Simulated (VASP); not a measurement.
# Hf4Cl3 (Pm-3m) in VASP: notebook

The runs below take Hf4Cl3 through single point, with PBE.

Everything below comes from runs of VASP 6.6.1. Logs are shortened: lines on timing, memory, paths and dates and some standing lists are left out, and cuts for length are marked.

## 1. The cell of the first run

The structure is cubic, space group Pm-3m (No. 221). Conventional cell: a = 5.110 Å, b = 5.110 Å, c = 5.110 Å, α = 90.00°, β = 90.00°, γ = 90.00°. Within 3.4 Å of Hf (site symmetry 4/mmm) lie 4 Cl at 2.55 Å. Hf (site symmetry m-3m) has 6 Cl at 2.55 Å within 3.4 Å. Cl (site symmetry 4/mmm) has 6 Hf at 2.55 Å within 3.4 Å.

The cell was generated, and may not be a known phase.

## 2. Single point, PBE

The input, INCAR:

```
SYSTEM = Hf4Cl3
PREC = Accurate
ENCUT = 500
EDIFF = 1E-6
ISMEAR = 0
SIGMA = 0.2
LREAL = .False.
LASPH = .True.
NELM = 120
ALGO = Normal
ISIF = 2
LWAVE = .False.
LCHARG = .True.
GGA = PE
LELF = .True.
LVHAR = .True.
NBANDS = 40
GGA_COMPAT = .False.
```

The input, KPOINTS:

```
Automatic mesh
0
Gamma
  3 3 3
  0 0 0
```

The input, POSCAR:

```
Hf4Cl3
1.0
    5.1097583734      0.0000000000      0.0000000000
    0.0000000000      5.1097583734      0.0000000000
    0.0000000000      0.0000000000      5.1097583734
Hf Cl
4 3
Direct
    0.0000000000      0.5000000000      0.5000000000
    0.5000000000      0.0000000000      0.5000000000
    0.5000000000      0.5000000000      0.0000000000
    0.0000000000      0.0000000000      0.0000000000
    0.5000000000      0.0000000000      0.0000000000
    0.0000000000      0.5000000000      0.0000000000
    0.0000000000      0.0000000000      0.5000000000
```

Potentials or basis: VASP PAW PBE potentials, release 64 (Hf_pv, Cl).

Run with:

```sh
$ cat potpaw_PBE.64/Hf_pv/POTCAR potpaw_PBE.64/Cl/POTCAR > POTCAR
$ mpirun -np 1 vasp_std > vasp.out
```

OUTCAR:

```text
SYSTEM = Hf4Cl3
   PREC = Accurate
   ENCUT = 500
   EDIFF = 1E-6
   ISMEAR = 0
   LREAL = .False.
   LASPH = .True.
   NELM = 120
   ISIF = 2
   GGA = PE

 ion  position               nearest neighbor table
   1  0.000  0.500  0.500-   6 2.55   7 2.55   6 2.55   7 2.55   3 3.61   3 3.61   4 3.61   4 3.61
                             2 3.61   4 3.61   2 3.61   4 3.61   2 3.61   3 3.61   3 3.61   2 3.61
   2  0.500  0.000  0.500-   5 2.55   7 2.55   5 2.55   7 2.55   3 3.61   3 3.61   4 3.61   4 3.61
                             1 3.61   3 3.61   3 3.61   1 3.61   4 3.61   1 3.61   4 3.61   1 3.61
   3  0.500  0.500  0.000-   5 2.55   6 2.55   5 2.55   6 2.55   2 3.61   1 3.61   2 3.61   2 3.61
                             4 3.61   4 3.61   2 3.61   1 3.61   4 3.61   1 3.61   1 3.61   4 3.61
   4  0.000  0.000  0.000-   5 2.55   6 2.55   7 2.55   7 2.55   6 2.55   5 2.55   1 3.61   2 3.61
                             1 3.61   1 3.61   3 3.61   2 3.61   1 3.61   2 3.61   3 3.61   3 3.61
   5  0.500  0.000  0.000-   2 2.55   3 2.55   4 2.55   2 2.55   3 2.55   4 2.55
   6  0.000  0.500  0.000-   1 2.55   3 2.55   4 2.55   1 2.55   4 2.55   3 2.55
   7  0.000  0.000  0.500-   1 2.55   2 2.55   4 2.55   4 2.55   1 2.55   2 2.55

  LATTYP: Found a simple cubic cell.
 ALAT       =     5.1097583734

  Lattice vectors:

 A1 = (   5.1097583734,   0.0000000000,   0.0000000000)
 A2 = (   0.0000000000,   5.1097583734,   0.0000000000)
 A3 = (   0.0000000000,   0.0000000000,   5.1097583734)

Analysis of symmetry for initial positions (statically):
=====================================================================
 Subroutine PRICEL returns:
 Original cell was already a primitive cell.

 Routine SETGRP: Setting up the symmetry group for a
 simple cubic supercell.

 Subroutine GETGRP returns: Found 48 space group operations
 (whereof 48 operations were pure point group operations)
 out of a pool of 48 trial point group operations.

The static configuration has the point symmetry O_h .

Analysis of symmetry for dynamics (positions and initial velocities):
=====================================================================
 Subroutine PRICEL returns:
 Original cell was already a primitive cell.

 Routine SETGRP: Setting up the symmetry group for a
 simple cubic supercell.

 Subroutine GETGRP returns: Found 48 space group operations
 (whereof 48 operations were pure point group operations)
 out of a pool of 48 trial point group operations.

[... 93 lines left out ...]
   IBRION =     -1    ionic relax: 0-MD 1-quasi-New 2-CG
   NFREE  =      0    steps in history (QN), initial steepest desc. (CG)
   ISIF   =      2    stress and relaxation
   ISYM   =      2    0-nonsym 1-usesym 2-fastsym
   POTIM  = 0.5000    time-step for ionic-motion
   TEBEG  =    0.0;   TEEND  =   0.0 temperature during run
   PSTRESS=    0.0 pullay stress
   NELECT =      61.0000    total number of electrons
   NUPDOWN=      -1.0000    fix difference up-down
   EMIN   =  10.00;   EMAX   =-10.00  energy-range for DOS
   EFERMI =   0.00;   METHOD = LEGACY
   ISMEAR =     0;   SIGMA  =   0.20  broadening in eV -4-tet -1-fermi 0-gaus
   EFERMI_NEDOS =   21; number of points for ismear=-14 and -15
   IALGO  =     38    algorithm
   IMIX   =      4    mixing-type and parameters
     AMIX     =   0.40;   BMIX     =  1.00
     AMIX_MAG =   1.60;   BMIX_MAG =  1.00
  volume/ion in A,a.u.               =      19.06       128.62
  Fermi-wavevector in a.u.,A,eV,Ry     =   1.261201  2.383325 21.641818  1.590629
  Thomas-Fermi vector in A             =   2.394672
   LORBIT       =      0    0 simple, 1 ext, 2 COOP (PROOUT), +10 PAW based schemes
   GGA     = PE    functional components
   LHFCALC =     F    Hartree Fock is set to
   AEXX    =    0.0000 exact exchange contribution
   IVDW    =     0    specifies the selected vdW correction
   LEPSILON=     F    determine dielectric tensor
   LRPA    =     F    only Hartree local field effects (RPA)
 non-spin polarized calculation
 Gauss-broadening in eV      SIGMA  =   0.20
  energy-cutoff  :      500.00
  volume of cell :      133.41
 maximum number of plane-waves:      3422
 NGX is ok and might be reduce to    40

 number of electron      61.0000019 magnetization

 Free energy of the ion-electron system (eV)
  ---------------------------------------------------
  ext. energy  EPLUGINS =         0.00000000
  ---------------------------------------------------
  free energy    TOTEN  =       -44.16481489 eV

  energy without entropy =      -43.96987734  energy(sigma->0) =      -44.06734612

 E-fermi :   7.2981     XC(G=0): -11.2291

 val. band max:        7.2889319141   @ k =   0.3333   0.0000   0.0000
 cond. band min:       7.3246144058   @ k =   0.3333   0.0000   0.0000
 fundamental gap:      0.0356824916
 Fermi energy:         7.2981202618

 k-point     1 :       0.0000    0.0000    0.0000
  band No.  band energies     occupation
      1     -24.6951      2.00000
      2     -24.6951      2.00000
      3     -24.6951      2.00000
      4     -24.5131      2.00000
      5     -24.5131      2.00000
      6     -24.5131      2.00000
[... 161 lines left out ...]
     39      10.2296      0.00000
     40      10.2297      0.00000

------------------------ aborting loop because EDIFF is reached ----------------------------------------

  FORCE on cell =-STRESS in cart. coord.  units (eV):
  Direction    XX          YY          ZZ          XY          YZ          ZX
  --------------------------------------------------------------------------------------
  -------------------------------------------------------------------------------------
  Total       -0.2833329     -0.2833329     -0.2833329      0.0000000      0.0000000      0.0000000
  in kB       -3.4025658     -3.4025658     -3.4025658      0.0000000      0.0000000      0.0000000
  external PRESSURE =      -3.4025658 kB  Pullay stress =       0.0000000 kB

 VOLUME and BASIS-vectors are now :
 -----------------------------------------------------------------------------
  energy-cutoff  :      500.00
  volume of cell :      133.41
      direct lattice vectors                 reciprocal lattice vectors
     5.109758373  0.000000000  0.000000000     0.195703970  0.000000000  0.000000000
     0.000000000  5.109758373  0.000000000     0.000000000  0.195703970  0.000000000
     0.000000000  0.000000000  5.109758373     0.000000000  0.000000000  0.195703970

 POSITION                                       TOTAL-FORCE (eV/Angst)
 -----------------------------------------------------------------------------------
      0.00000      2.55488      2.55488         0.000000      0.000000      0.000000
      2.55488      0.00000      2.55488         0.000000      0.000000      0.000000
      2.55488      2.55488      0.00000         0.000000      0.000000      0.000000
      0.00000      0.00000      0.00000         0.000000      0.000000      0.000000
      2.55488      0.00000      0.00000         0.000000      0.000000      0.000000
      0.00000      2.55488      0.00000         0.000000      0.000000      0.000000
      0.00000      0.00000      2.55488         0.000000      0.000000      0.000000
 -----------------------------------------------------------------------------------
    total drift:                                0.000000      0.000000     -0.000000

  FREE ENERGIE OF THE ION-ELECTRON SYSTEM (eV)
  ---------------------------------------------------
  free  energy   TOTEN  =       -44.1648148946 eV

  energy  without entropy=      -43.9698773398  energy(sigma->0) =      -44.06734612
```

OSZICAR:

```text
N       E                     dE             d eps       ncg     rms          rms(c)
DAV:   1     0.344391468852E+03    0.34439E+03   -0.30862E+04   320   0.138E+03
DAV:   2    -0.196948970597E+02   -0.36409E+03   -0.35044E+03   400   0.353E+02
DAV:   3    -0.454493265679E+02   -0.25754E+02   -0.25126E+02   424   0.654E+01
DAV:   4    -0.459998522066E+02   -0.55053E+00   -0.54059E+00   408   0.100E+01
DAV:   5    -0.460087108347E+02   -0.88586E-02   -0.88330E-02   416   0.128E+00    0.710E+01
DAV:   6    -0.444761322917E+02    0.15326E+01   -0.29916E+00   376   0.686E+00    0.415E+01
DAV:   7    -0.445803404266E+02   -0.10421E+00   -0.42834E+00   384   0.709E+00    0.823E+00
DAV:   8    -0.441789798511E+02    0.40136E+00   -0.10884E+00   400   0.339E+00    0.395E+00
DAV:   9    -0.441667690761E+02    0.12211E-01   -0.17511E-01   400   0.158E+00    0.140E+00
DAV:  10    -0.441649217777E+02    0.18473E-02   -0.91843E-03   400   0.424E-01    0.395E-01
DAV:  11    -0.441648279121E+02    0.93866E-04   -0.14757E-03   400   0.146E-01    0.188E-01
DAV:  12    -0.441648291333E+02   -0.12212E-05   -0.61793E-05   384   0.360E-02    0.132E-01
DAV:  13    -0.441648181847E+02    0.10949E-04   -0.15621E-05   416   0.147E-02    0.568E-02
DAV:  14    -0.441648148444E+02    0.33403E-05   -0.71780E-06   352   0.130E-02    0.191E-02
DAV:  15    -0.441648148946E+02   -0.50208E-07   -0.10408E-06   272   0.491E-03
   1 F= -.44164815E+02 E0= -.44067346E+02  d E =-.194938E+00
```

Run time: 44 s. Hardware: 1 thread of Intel Xeon 8481C, shared host; peak memory 0.24 GiB.

Results:

* Free energy: -44.1648 eV
* Pressure: -0.3 GPa
* Band gap on the k mesh: zero (an odd number of electrons rules out a gap without spin polarisation)

Caveat: the k points lie up to 0.41 Å⁻¹ apart, too coarse for converged energies and pressures of a metal; spin-orbit coupling is left out, which moves the levels of the heavy elements; an odd number of electrons without spin polarisation forces a metal; a magnetic or distorted state may lie lower.

## 3. Single point, PBE

This run uses another cell than the first one, of 19.26 Å³/atom.

The input, INCAR:

```
ALGO = Normal
EDIFF = 1E-6
ENCUT = 500
GGA = PE
GGA_COMPAT = False
ISIF = 2
ISMEAR = 0
LASPH = True
LCHARG = True
LELF = True
LREAL = False
LVHAR = True
LWAVE = False
NBANDS = 40
NELM = 120
PREC = Accurate
SIGMA = 0.2
```

The input, KPOINTS:

```
k-points
0
Gamma
  3 3 3
```

The input, POSCAR:

```
Hf4Cl3
1.0
    5.1272375000      0.0000000000      0.0000000000
    0.0000000000      5.1272375000      0.0000000000
    0.0000000000      0.0000000000      5.1272375000
Hf Cl
4 3
Direct
    0.0000000000      0.0000000000      0.0000000000
    0.5000000000      0.0000000000      0.5000000000
    0.5000000000      0.5000000000      0.0000000000
    0.0000000000      0.5000000000      0.5000000000
    0.5000000000      0.0000000000      0.0000000000
    0.0000000000      0.5000000000      0.0000000000
    0.0000000000      0.0000000000      0.5000000000
```

Potentials or basis: VASP PAW PBE potentials, release 64 (Hf_pv, Cl).

Run with:

```sh
$ cat potpaw_PBE.64/Hf_pv/POTCAR potpaw_PBE.64/Cl/POTCAR > POTCAR
$ mpirun -np 1 vasp_std > vasp.out
```

Run time: 34 s. Hardware: 1 thread of Intel Xeon 8481C, shared host; peak memory 0.24 GiB.

It converged, with:

| Item | Value |
| --- | --- |
| Free energy | -44.1594 eV |
| Pressure | -1.1 GPa |
| Band gap on the k mesh | zero (an odd number of electrons rules out a gap without spin polarisation) |

Levels at points of the mesh, in eV from the Fermi level:
```
           k point  band 29  band 30  band 31  band 32  band 33  band 34
(0.00, 0.00, 0.00)    -0.72    -0.72    -0.72    -0.38    -0.38     0.11
```

Caveat: the k points lie up to 0.41 Å⁻¹ apart, too coarse for converged energies and pressures of a metal; spin-orbit coupling is left out, which moves the levels of the heavy elements; an odd number of electrons without spin polarisation forces a metal; a magnetic or distorted state may lie lower.

The gap in the log of VASP goes by the Fermi energy; the results here count the filled bands.